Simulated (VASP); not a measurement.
# FePt: single point with PBE

Crystal: FePt.

```
CELL_PARAMETERS angstrom
2.72350 0.00000 0.00000
0.00000 2.72350 0.00000
0.00000 0.00000 3.72000
ATOMIC_POSITIONS crystal
Fe 0.00000 0.00000 0.00000
Pt 0.50000 0.50000 0.50000
```

```json
{"Program": "VASP 6.6.1", "Task": "single point", "Functional": "PBE", "Potentials or basis": "VASP PAW PBE potentials, release 64 (Fe, Pt)", "Cutoff": "520 eV", "k mesh": "8 × 8 × 6", "Occupations": "fermi-dirac, width 0.05 eV", "Spin": "collinear spin, ferromagnetic start", "Starting moments": "[4.5, 0.0] μB", "Dipole correction": "no", "Further INCAR settings": "ALGO = Normal; EDIFF = 1e-07; NBANDS = 20"}
```

The pressure is 3.3 GPa, the net moment is 3.34 μB per cell and the site moments are Fe +2.95; Pt +0.36 μB. The valence electrons inside the program's atomic spheres are Fe 6.98; Pt 9.44.

Stress tensor (GPa, compression positive):
```
2.96 0.00 0.00
0.00 2.96 0.00
0.00 0.00 3.86
```

Levels at points of the mesh, in eV from the Fermi level:
Spin up:
```csv
k point,band 7,band 8,band 9,band 10,band 11,band 12,band 13,band 14,band 15,band 16
"(0.00, 0.00, 0.00)",-2.09,-1.87,-0.45,-0.34,-0.34,2.36,9.84,11.73,11.73,17.28
"(0.50, 0.00, 0.00)",-2.59,-2.49,-2.12,-1.55,0.19,2.11,10.53,10.62,12.62,13.35
"(0.50, 0.50, 0.00)",-0.48,-0.43,-0.43,0.63,1.68,1.68,7.66,10.10,10.97,12.44
"(0.00, 0.00, 0.50)",-2.29,-2.29,-2.08,-2.08,-1.83,-0.75,15.72,15.74,16.27,16.27
"(0.50, 0.00, 0.50)",-1.18,-0.80,-0.51,-0.46,-0.41,-0.35,4.77,6.88,16.26,16.59
"(0.50, 0.50, 0.50)",-2.29,-1.68,-1.04,0.64,6.93,6.93,7.76,8.41,8.54,8.60
```
Spin down:
| k point | band 5 | band 6 | band 7 | band 8 | band 9 | band 10 | band 11 | band 12 |
| --- | --- | --- | --- | --- | --- | --- | --- | --- |
| (0.00, 0.00, 0.00) | -2.27 | -0.73 | -0.67 | 0.65 | 1.75 | 1.76 | 1.76 | 2.56 |
| (0.50, 0.00, 0.00) | -2.36 | -1.27 | -1.09 | -0.83 | 0.59 | 0.78 | 2.46 | 2.63 |
| (0.50, 0.50, 0.00) | 1.04 | 1.33 | 1.71 | 1.78 | 1.83 | 1.83 | 1.84 | 1.84 |
| (0.00, 0.00, 0.50) | -1.81 | -1.81 | -1.35 | -0.48 | 0.24 | 0.53 | 0.53 | 1.50 |
| (0.50, 0.00, 0.50) | -2.15 | -0.39 | -0.36 | -0.30 | 1.00 | 1.57 | 1.64 | 1.72 |
| (0.50, 0.50, 0.50) | -1.39 | -1.28 | -1.28 | 0.84 | 1.05 | 1.78 | 7.66 | 7.66 |

It took 73 s on 1 thread of Intel(R) Xeon(R) Processor (Emerald Rapids), on a shared host, peak memory 0.18 GiB.

Caveat: the cell stands under pressure; spin-orbit coupling is left out, which moves the levels of the heavy elements.
